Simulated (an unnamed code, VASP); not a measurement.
# ScRu3: VASP beside the unnamed code

INCAR

```
ALGO = Normal ; EDIFF = 1E-6
EDIFFG = -0.03 ; ENCUT = 600
GGA = PE ; IBRION = 2
ISIF = 3 ; ISMEAR = -1
IVDW = 12 ; LASPH = True
LCHARG = False ; LREAL = False
LWAVE = False ; NELM = 100
NSW = 80 ; PREC = Accurate
SIGMA = 0.1
```

KPOINTS

```
k-points
0
Gamma
  6 6 6
```

Contents of POSCAR:

```
ScRu3
1.0
    3.9384400000      0.0000000000      0.0000000000
    0.0000000000      3.9384400000      0.0000000000
    0.0000000000      0.0000000000      3.9384400000
Sc Ru
1 3
Direct
    0.0000000000      0.0000000000      0.0000000000
    0.0000000000      0.5000000000      0.5000000000
    0.5000000000      0.0000000000      0.5000000000
    0.5000000000      0.5000000000      0.0000000000
```

Input for the unnamed code:

```yaml
crystal:
  lattice:
    - [3.93844, 0.0, 0.0]
    - [0.0, 3.93844, 0.0]
    - [0.0, 0.0, 3.93844]
  atoms:
    - { symbol: Sc, position: [0.0, 0.0, 0.0] }
    - { symbol: Ru, position: [0.0, 0.5, 0.5] }
    - { symbol: Ru, position: [0.5, 0.0, 0.5] }
    - { symbol: Ru, position: [0.5, 0.5, 0.0] }
basis:
  ecutwfc: 450.0
kpoints:
  mp_grid:
    grid: [6, 6, 6]
hamiltonian:
  xc: pbe
  dispersion: d3bj
scf:
  convergence:
    dr2_threshold: 1.0e-09
  occupations:
    method: fermi_dirac
relax:
  f_tol: 0.03
  max_steps: 60
  cell: {}
```

Alike in both runs: task relaxation of cell and atoms; functional PBE; dispersion D3(BJ); k mesh 6 × 6 × 6; no spin polarisation.

|  | VASP | unnamed code |
| --- | --- | --- |
| version | VASP 6.6.1 | unnamed code |
| potentials or method | VASP PAW PBE potentials, release 64 (Sc_sv, Ru_pv), cutoff 600 eV | plane waves, PAW |
| occupations | fermi-dirac, width 0.1 eV | fermi-dirac |
| valence electrons in the cell | 53 | 59 |

The unnamed code gave:

* relaxed volume (Å³/atom): 14.67
* relaxed length of the cell vector where the two differ most in proportion (Å): 3.886

Question: Which values does VASP return?

Answer: Relaxed volume (Å³/atom): 14.70; relaxed length of the cell vector where the two differ most in proportion (Å): 3.889.

VASP's potentials hold 53 valence electrons a cell and the unnamed code's 59, so a difference there can come from the potentials and not from the codes. The unnamed code's warnings: stress scf threshold loose.
